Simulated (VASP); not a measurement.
# Ir (Fm-3m) in VASP: notebook

Runs on Ir. Level: PBEsol. Tasks: single point, relaxation of cell and atoms.

All numbers are computed with VASP 6.6.1; they aren't measurements. Logs are shortened: lines on timing, memory, paths and dates and some standing lists are left out, and cuts for length are marked.

### 1 The cell of the first run

The structure is cubic, space group Fm-3m (No. 225). Conventional cell: a = 3.830 Å, b = 3.830 Å, c = 3.830 Å, α = 90.00°, β = 90.00°, γ = 90.00°. Ir (site symmetry m-3m) has 12 Ir at 2.71 Å within 3.6 Å.

### 2 Single point, PBEsol

The input, INCAR:

```
SYSTEM = Ir
PREC     = Accurate       ! precision mode
ENCUT    = 500            ! plane-wave cutoff, eV
EDIFF    = 1E-6           ! SCF threshold, eV
ISMEAR   = 0              ! smearing method
SIGMA    = 0.1            ! smearing width, eV
LREAL    = .FALSE.        ! projectors in reciprocal space
LASPH    = .TRUE.         ! aspherical terms in the spheres
NELM     = 120            ! most SCF steps
ALGO     = Normal         ! electronic algorithm
ISIF     = 2              ! what is computed and relaxed
LWAVE    = .FALSE.        ! write WAVECAR
LCHARG   = .FALSE.        ! write CHGCAR
GGA      = PS             ! functional
NBANDS   = 10             ! bands
GGA_COMPAT= .FALSE.
```

The input, KPOINTS:

```
regular mesh
0
G
  18 18 18
  0 0 0
```

The input, POSCAR:

```
Ir
1.0
    0.0000000000      1.9151334296      1.9151334296
    1.9151334296      0.0000000000      1.9151334296
    1.9151334296      1.9151334296      0.0000000000
Ir
1
Direct
    0.0000000000      0.0000000000      0.0000000000
```

Potentials or basis: VASP PAW PBE potentials, release 64 (Ir).

Command:

```console
> cat potpaw_PBE.64/Ir/POTCAR > POTCAR
> mpirun -np 1 vasp_std > vasp.out
```

OUTCAR:

```text
SYSTEM = Ir
   PREC = Accurate
   ENCUT = 500
   EDIFF = 1E-6
   ISMEAR = 0
   LREAL = .FALSE.
   LASPH = .TRUE.
   NELM = 120
   ISIF = 2
   GGA = PS

 ion  position               nearest neighbor table
   1  0.000  0.000  0.000-

  LATTYP: Found a face centered cubic cell.
 ALAT       =     3.8302668592

  Lattice vectors:

 A1 = (   0.0000000000,   1.9151334296,   1.9151334296)
 A2 = (   1.9151334296,   0.0000000000,   1.9151334296)
 A3 = (   1.9151334296,   1.9151334296,   0.0000000000)

Analysis of symmetry for initial positions (statically):
=====================================================================
 Subroutine PRICEL returns:
 Original cell was already a primitive cell.

 Routine SETGRP: Setting up the symmetry group for a
 face centered cubic supercell.

 Subroutine GETGRP returns: Found 48 space group operations
 (whereof 48 operations were pure point group operations)
 out of a pool of 48 trial point group operations.

The static configuration has the point symmetry O_h .

Analysis of symmetry for dynamics (positions and initial velocities):
=====================================================================
 Subroutine PRICEL returns:
 Original cell was already a primitive cell.

 Routine SETGRP: Setting up the symmetry group for a
 face centered cubic supercell.

 Subroutine GETGRP returns: Found 48 space group operations
 (whereof 48 operations were pure point group operations)
 out of a pool of 48 trial point group operations.

The dynamic configuration has the point symmetry O_h .

 Subroutine INISYM returns: Found 48 space group operations
 (whereof 48 operations are pure point group operations),
 and found     1 'primitive' translations

----------------------------------------------------------------------------------------

                                     Primitive cell

  volume of cell :      14.0484

  direct lattice vectors                    reciprocal lattice vectors
     0.000000000  1.915133430  1.915133430    -0.261078415  0.261078415  0.261078415
     1.915133430  0.000000000  1.915133430     0.261078415 -0.261078415  0.261078415
     1.915133430  1.915133430  0.000000000     0.261078415  0.261078415 -0.261078415

  length of vectors
     2.708407670  2.708407670  2.708407670     0.452201079  0.452201079  0.452201079

  position of ions in fractional coordinates (direct lattice)
     0.000000000  0.000000000  0.000000000

  ion indices of the primitive-cell ions
   primitive index   ion index
                 1           1

----------------------------------------------------------------------------------------

 KPOINTS: regular mesh

Automatic generation of k-mesh.
 Grid dimensions read from file:
 generate k-points for:   18   18   18

 Generating k-lattice:

  Cartesian coordinates                     Fractional coordinates (reciprocal lattice)
    -0.014504356  0.014504356  0.014504356     0.055555556  0.000000000  0.000000000
     0.014504356 -0.014504356  0.014504356     0.000000000  0.055555556  0.000000000
     0.014504356  0.014504356 -0.014504356     0.000000000  0.000000000  0.055555556

  Length of vectors
     0.025122282  0.025122282  0.025122282

  Shift w.r.t. Gamma in fractional coordinates (k-lattice)
     0.000000000  0.000000000  0.000000000

 Subroutine IBZKPT returns following result:
 ===========================================

 Found    195 irreducible k-points:

 Following reciprocal coordinates:
            Coordinates               Weight
  0.000000  0.000000  0.000000      1.000000
  0.055556  0.000000  0.000000      8.000000
  0.111111  0.000000  0.000000      8.000000
  0.166667  0.000000  0.000000      8.000000
  0.222222  0.000000  0.000000      8.000000
  0.277778  0.000000  0.000000      8.000000
[... 16 lines left out ...]
 -0.277778  0.055556  0.000000     24.000000
 -0.222222  0.055556  0.000000     24.000000
 [... further k-points ...]
   k-points           NKPTS =    195   k-points in BZ     NKDIM =    195   number of bands    NBANDS=     10
   number of dos      NEDOS =    301   number of ions     NIONS =      1
   total plane-waves  NPLWV =   8000
   dimension x,y,z NGX =    20 NGY =   20 NGZ =   20
   dimension x,y,z NGXF=    40 NGYF=   40 NGZF=   40
   ions per type =               1
   NGX,Y,Z   is equivalent  to a cutoff of  12.28, 12.28, 12.28 a.u.
   NGXF,Y,Z  is equivalent  to a cutoff of  24.55, 24.55, 24.55 a.u.
 SYSTEM =  Ir
   PREC   = accura    normal or accurate (medium, high low for compatibility)
   ISTART =      0    job   : 0-new  1-cont  2-samecut
   ICHARG =      2    charge: 1-file 2-atom 10-const
   ISPIN  =      1    spin polarized calculation?
   LNONCOLLINEAR =      F non collinear calculations
   LSORBIT =      F    spin-orbit coupling
   LASPH  =      T    aspherical Exc in radial PAW
   ENCUT  =  500.0 eV  36.75 Ry    6.06 a.u.   4.94  4.94  4.94*2*pi/ulx,y,z
   NELM   =    120;   NELMIN=  2; NELMDL= -5     # of ELM steps
   EDIFF  = 0.1E-05   stopping-criterion for ELM
   LREAL  =      F    real-space projection
   EDIFFG = 0.1E-04   stopping-criterion for IOM
   NSW    =      0    number of steps for IOM
   IBRION =     -1    ionic relax: 0-MD 1-quasi-New 2-CG
   NFREE  =      0    steps in history (QN), initial steepest desc. (CG)
   ISIF   =      2    stress and relaxation
   ISYM   =      2    0-nonsym 1-usesym 2-fastsym
   POTIM  = 0.5000    time-step for ionic-motion
   TEBEG  =    0.0;   TEEND  =   0.0 temperature during run
   PSTRESS=    0.0 pullay stress
   NELECT =       9.0000    total number of electrons
   NUPDOWN=      -1.0000    fix difference up-down
   EMIN   =  10.00;   EMAX   =-10.00  energy-range for DOS
   EFERMI =   0.00;   METHOD = LEGACY
   ISMEAR =     0;   SIGMA  =   0.10  broadening in eV -4-tet -1-fermi 0-gaus
   EFERMI_NEDOS =   21; number of points for ismear=-14 and -15
   IALGO  =     38    algorithm
   IMIX   =      4    mixing-type and parameters
     AMIX     =   0.40;   BMIX     =  1.00
     AMIX_MAG =   1.60;   BMIX_MAG =  1.00
  volume/ion in A,a.u.               =      14.05        94.80
  Fermi-wavevector in a.u.,A,eV,Ry     =   1.411280  2.666933 27.098890  1.991712
  Thomas-Fermi vector in A             =   2.533148
   LORBIT       =      0    0 simple, 1 ext, 2 COOP (PROOUT), +10 PAW based schemes
   GGA     = PS    functional components
   LHFCALC =     F    Hartree Fock is set to
   AEXX    =    0.0000 exact exchange contribution
   IVDW    =     0    specifies the selected vdW correction
   LEPSILON=     F    determine dielectric tensor
   LRPA    =     F    only Hartree local field effects (RPA)
 non-spin polarized calculation
 Gauss-broadening in eV      SIGMA  =   0.10
  energy-cutoff  :      500.00
  volume of cell :       14.05
 maximum number of plane-waves:       369
   NGX =  9   NGY =  9   NGZ =  9

 number of electron       9.0000000 magnetization

 Free energy of the ion-electron system (eV)
  ---------------------------------------------------
  ext. energy  EPLUGINS =         0.00000000
  ---------------------------------------------------
  free energy    TOTEN  =        -9.82323947 eV

  energy without entropy =       -9.81821444  energy(sigma->0) =       -9.82072696

 E-fermi :  10.4060     XC(G=0): -14.1428

 val. band max:       10.3988373705   @ k =   0.5000   0.2222   0.1111
 cond. band min:      10.4156018649   @ k =   0.3333   0.1111   0.0556
 fundamental gap:      0.0167644944
 Fermi energy:        10.4059634274

 k-point     1 :       0.0000    0.0000    0.0000
  band No.  band energies     occupation
      1      -0.8985      2.00000
      2       6.4231      2.00000
      3       6.4231      2.00000
      4       6.4231      2.00000
      5       9.1694      2.00000
      6       9.1694      2.00000
      7      24.6729      0.00000
      8      30.2887      0.00000
      9      30.2887      0.00000
     10      30.2887      0.00000

 k-point     2 :       0.0556    0.0000    0.0000
  band No.  band energies     occupation
      1      -0.7598      2.00000
      2       6.3479      2.00000
      3       6.4840      2.00000
      4       6.4840      2.00000
      5       9.1294      2.00000
      6       9.1294      2.00000
      7      24.9147      0.00000
      8      29.5354      0.00000
      9      30.5179      0.00000
     10      30.5179      0.00000

 k-point     3 :       0.1111    0.0000    0.0000
  band No.  band energies     occupation
      1      -0.3579      2.00000
      2       6.1546      2.00000
      3       6.6435      2.00000
      4       6.6435      2.00000
      5       9.0419      2.00000
      6       9.0419      2.00000
      7      25.5789      0.00000
      8      28.0699      0.00000
      9      31.1843      0.00000
     10      31.1843      0.00000

 k-point     4 :       0.1667    0.0000    0.0000
  band No.  band energies     occupation
      1       0.2579      2.00000
      2       5.9354      2.00000
      3       6.8230      2.00000
      4       6.8230      2.00000
      5       9.0070      2.00000
      6       9.0070      2.00000
      7      26.2632      0.00000
      8      26.7204      0.00000
      9      32.2248      0.00000
     10      32.2248      0.00000

 k-point     5 :       0.2222    0.0000    0.0000
  band No.  band energies     occupation
      1       0.9815      2.00000
      2       5.8386      2.00000
      3       6.8990      2.00000
      4       6.8990      2.00000
      5       9.1682      2.00000
      6       9.1682      2.00000
      7      24.9154      0.00000
      8      27.1829      0.00000
      9      33.5138      0.00000
     10      33.5138      0.00000

 k-point     6 :       0.2778    0.0000    0.0000
  band No.  band energies     occupation
      1       1.6269      2.00000
      2       6.0697      2.00000
      3       6.8179      2.00000
      4       6.8179      2.00000
      5       9.5804      2.00000
      6       9.5804      2.00000
      7      23.3576      0.00000
      8      26.8895      0.00000
      9      34.3706      0.00000
     10      34.3720      0.00000
[... 183 lines left out ...]
 k-point    21 :      -0.3889    0.0556    0.0000
  band No.  band energies     occupation
      1       2.2736      2.00000
      2       6.3539      2.00000
      3       6.5130      2.00000
      4       7.9841      2.00000
      5      10.6132      0.00339
      6      11.4740      0.00000
      7      19.3021      0.00000
      8      24.9283      0.00000
      9      30.2439      0.00000
     10      31.5962      0.00000

 k-point    22 :      -0.3333    0.0556    0.0000
  band No.  band energies     occupation
      1       2.1999      2.00000
      2       6.5217      2.00000
      3       6.6648      2.00000
      4       6.9270      2.00000
      5       9.9911      2.00000
      6      10.9063      0.00000
      7      21.1159      0.00000
      8      25.7051      0.00000
      9      31.1514      0.00000
     10      33.2330      0.00000

 k-point    23 :      -0.2778    0.0556    0.0000
  band No.  band energies     occupation
      1       1.9119      2.00000
      2       6.0879      2.00000
      3       6.7388      2.00000
      4       6.8489      2.00000
      5       9.3582      2.00000
      6      10.2886      1.90313
      7      22.9120      0.00000
      8      26.7252      0.00000
      9      32.2097      0.00000
     10      34.2100      0.00000

 k-point    24 :      -0.2222    0.0556    0.0000
  band No.  band energies     occupation
      1       1.3344      2.00000
      2       5.7432      2.00000
      3       6.8881      2.00000
      4       6.9819      2.00000
      5       8.8683      2.00000
      6       9.7420      2.00000
      7      24.5292      0.00000
      8      27.3610      0.00000
      9      32.4807      0.00000
     10      33.7046      0.00000

 [... further k-points ...]

------------------------ aborting loop because EDIFF is reached ----------------------------------------

  FORCE on cell =-STRESS in cart. coord.  units (eV):
  Direction    XX          YY          ZZ          XY          YZ          ZX
  --------------------------------------------------------------------------------------
  -------------------------------------------------------------------------------------
  Total        0.0843357      0.0843357      0.0843357      0.0000000     -0.0000000      0.0000000
  in kB        9.6182211      9.6182211      9.6182211      0.0000000     -0.0000000      0.0000000
  external PRESSURE =       9.6182211 kB  Pullay stress =       0.0000000 kB

 VOLUME and BASIS-vectors are now :
 -----------------------------------------------------------------------------
  energy-cutoff  :      500.00
  volume of cell :       14.05
      direct lattice vectors                 reciprocal lattice vectors
     0.000000000  1.915133430  1.915133430    -0.261078415  0.261078415  0.261078415
     1.915133430  0.000000000  1.915133430     0.261078415 -0.261078415  0.261078415
     1.915133430  1.915133430  0.000000000     0.261078415  0.261078415 -0.261078415

 POSITION                                       TOTAL-FORCE (eV/Angst)
 -----------------------------------------------------------------------------------
      0.00000      0.00000      0.00000        -0.000000     -0.000000     -0.000000
 -----------------------------------------------------------------------------------
    total drift:                                0.000000      0.000000     -0.000000

  FREE ENERGIE OF THE ION-ELECTRON SYSTEM (eV)
  ---------------------------------------------------
  free  energy   TOTEN  =        -9.8232394666 eV

  energy  without entropy=       -9.8182144447  energy(sigma->0) =       -9.82072696
```

Wall time 22 s (1 thread of Intel Xeon 8481C, shared host); peak memory 0.15 GiB.

Results:

| Item | Value |
| --- | --- |
| Free energy | -9.8232 eV |
| Pressure | 1.0 GPa |
| Band gap on the k mesh | zero (an odd number of electrons rules out a gap without spin polarisation) |

Levels at points of the mesh, in eV from the Fermi level:
```
           k point  band 2  band 3  band 4  band 5  band 6  band 7
(0.00, 0.00, 0.00)   -3.98   -3.98   -3.98   -1.24   -1.24   14.27
(0.50, 0.00, 0.00)   -4.08   -4.08   -0.88    0.88    0.88    7.26
(0.50, 0.50, 0.00)   -7.48    0.86    1.46    1.46    1.61   10.52
```

Caveat: the PAW data sets were made with another functional, which shifts forces and pressure a little; spin-orbit coupling is left out, which moves the levels of the heavy elements.

### 3 Relaxation of cell and atoms, PBEsol

The input, INCAR:

```
SYSTEM = Ir
ALGO = Normal
EDIFF = 1E-7
EDIFFG = -0.01
ENCUT = 500
GGA = PS
GGA_COMPAT = .False.
IBRION = 2
ISIF = 3
ISMEAR = 0
LASPH = .True.
LCHARG = .False.
LREAL = .False.
LWAVE = .False.
NELM = 120
NELMIN = 4
NSW = 100
PREC = Accurate
SIGMA = 0.1
```

The input, KPOINTS:

```
k-points
0
Gamma
  18 18 18
  0 0 0
```

The input, POSCAR:

```
Ir
1.0
    0.0000000000      1.9142576060      1.9142576060
    1.9142576060      0.0000000000      1.9142576060
    1.9142576060      1.9142576060      0.0000000000
Ir
1
Direct
    0.0000000000      0.0000000000      0.0000000000
```

Potentials or basis: VASP PAW PBE potentials, release 64 (Ir).

Command:

```console
> cat potpaw_PBE.64/Ir/POTCAR > POTCAR
> mpirun -np 1 vasp_std > vasp.out
```

OUTCAR:

```text
SYSTEM = Ir
   EDIFF = 1E-7
   EDIFFG = -0.01
   ENCUT = 500
   GGA = PS
   IBRION = 2
   ISIF = 3
   ISMEAR = 0
   LASPH = .True.
   LREAL = .False.
   NELM = 120
   NELMIN = 4
   NSW = 100
   PREC = Accurate

 ion  position               nearest neighbor table
   1  0.000  0.000  0.000-

  LATTYP: Found a face centered cubic cell.
 ALAT       =     3.8285152120

  Lattice vectors:

 A1 = (   0.0000000000,   1.9142576060,   1.9142576060)
 A2 = (   1.9142576060,   0.0000000000,   1.9142576060)
 A3 = (   1.9142576060,   1.9142576060,   0.0000000000)

Analysis of symmetry for initial positions (statically):
=====================================================================
 Subroutine PRICEL returns:
[... 253 lines left out ...]
 cond. band min:      10.3720742602   @ k =   0.3333   0.1111   0.0556
 fundamental gap:      0.0163879213
 Fermi energy:        10.3626243982

 k-point     1 :       0.0000    0.0000    0.0000
  band No.  band energies     occupation
      1      -0.9148      2.00000
      2       6.3950      2.00000
      3       6.3950      2.00000
      4       6.3950      2.00000
      5       9.1305      2.00000
      6       9.1305      2.00000
      7      24.6350      0.00000
      8      30.2360      0.00000
[... 243 lines left out ...]
 k-point    24 :      -0.2222    0.0556    0.0000
  band No.  band energies     occupation
      1       1.3138      2.00000
      2       5.7171      2.00000
      3       6.8584      2.00000
      4       6.9519      2.00000
      5       8.8313      2.00000
      6       9.7013      2.00000
      7      24.4758      0.00000
      8      27.3044      0.00000

 [... further k-points ...]

------------------------ aborting loop because EDIFF is reached ----------------------------------------

  FORCE on cell =-STRESS in cart. coord.  units (eV):
  Direction    XX          YY          ZZ          XY          YZ          ZX
  --------------------------------------------------------------------------------------
  -------------------------------------------------------------------------------------
  Total        0.0000692      0.0000692      0.0000692      0.0000000     -0.0000000      0.0000000
  in kB        0.0078784      0.0078784      0.0078784      0.0000000     -0.0000000      0.0000000
  external PRESSURE =       0.0078784 kB  Pullay stress =       0.0000000 kB
[... 16 lines left out ...]
  FREE ENERGIE OF THE ION-ELECTRON SYSTEM (eV)
  ---------------------------------------------------
  free  energy   TOTEN  =        -9.8233260389 eV

  energy  without entropy=       -9.8182772607  energy(sigma->0) =       -9.82080165

 reached required accuracy - stopping structural energy minimisation
```

OSZICAR:

```text
N       E                     dE             d eps       ncg     rms          rms(c)
DAV:   1     0.417900984865E+02    0.41790E+02   -0.44755E+03  3168   0.999E+02
DAV:   2    -0.984235465775E+01   -0.51632E+02   -0.49737E+02  3152   0.207E+02
[... 21 lines left out ...]
DAV:   1    -0.983467111450E+01   -0.15254E-01   -0.44116E-01  3352   0.110E+01    0.106E+00
DAV:   2    -0.982447641214E+01    0.10195E-01   -0.26012E-02  3432   0.224E+00    0.341E-01
DAV:   3    -0.982331710459E+01    0.11593E-02   -0.52841E-03  3760   0.926E-01    0.934E-02
DAV:   4    -0.982332400385E+01   -0.68993E-05   -0.10994E-04  4200   0.107E-01    0.491E-03
DAV:   5    -0.982332534441E+01   -0.13406E-05   -0.13715E-06  4096   0.107E-02    0.263E-03
DAV:   6    -0.982332604332E+01   -0.69891E-06   -0.30860E-07  4000   0.350E-03    0.233E-04
DAV:   7    -0.982332603891E+01    0.44117E-08   -0.58118E-09  1680   0.775E-04
   3 F= -.98233260E+01 E0= -.98208016E+01  d E =-.248169E-03
```

CONTCAR:

```text
Ir
   1.00000000000000
     0.0000000000000000    1.9166988378375944    1.9166988378375944
     1.9166988378375944    0.0000000000000000    1.9166988378375944
     1.9166988378375944    1.9166988378375944   -0.0000000000000000
  Ir
     1
Direct
     0.0000000000000000    0.0000000000000000    0.0000000000000000

  0.00000000E+00  0.00000000E+00  0.00000000E+00
```

It took 21 s on 1 thread of Intel Xeon 8481C, shared host; peak memory 0.15 GiB.

What came out:

```yaml
Free_energy: -9.8233 eV
Relaxed_volume: 14.08 Å³/atom
Relaxed_cell: a = 2.711 Å, b = 2.711 Å, c = 2.711 Å, α = 60.00°, β = 60.00°, γ = 60.00°
Space_group_after_relaxing_to_0.1_Å: Fm-3m (No. 225)
Energy_gained_by_relaxing: 0.2 meV/atom
Ionic_steps: 3
Pressure_after_relaxing: 0.0 GPa
Band_gap_on_the_k_mesh: zero (an odd number of electrons rules out a gap without spin polarisation)
```

The path:
```csv
step,energy change (eV),largest force (eV/Å),pressure (GPa),volume (Å³)
1,0.0000,0.0000,1.51,14.03
2,0.0037,0.0000,-5.70,14.30
3,-0.0002,0.0000,0.00,14.08
```

Final structure:
```cif
data_structure
_symmetry_space_group_name_H-M 'P 1'
_symmetry_Int_Tables_number 1
_cell_length_a 2.7106
_cell_length_b 2.7106
_cell_length_c 2.7106
_cell_angle_alpha 60.000
_cell_angle_beta 60.000
_cell_angle_gamma 60.000
_cell_volume 14.08
loop_
_atom_site_label
_atom_site_type_symbol
_atom_site_fract_x
_atom_site_fract_y
_atom_site_fract_z
_atom_site_occupancy
Ir1 Ir 0.00000 0.00000 0.00000 1
```

Caveat: the PAW data sets were made with another functional, which shifts forces and pressure a little; spin-orbit coupling is left out, which moves the levels of the heavy elements.
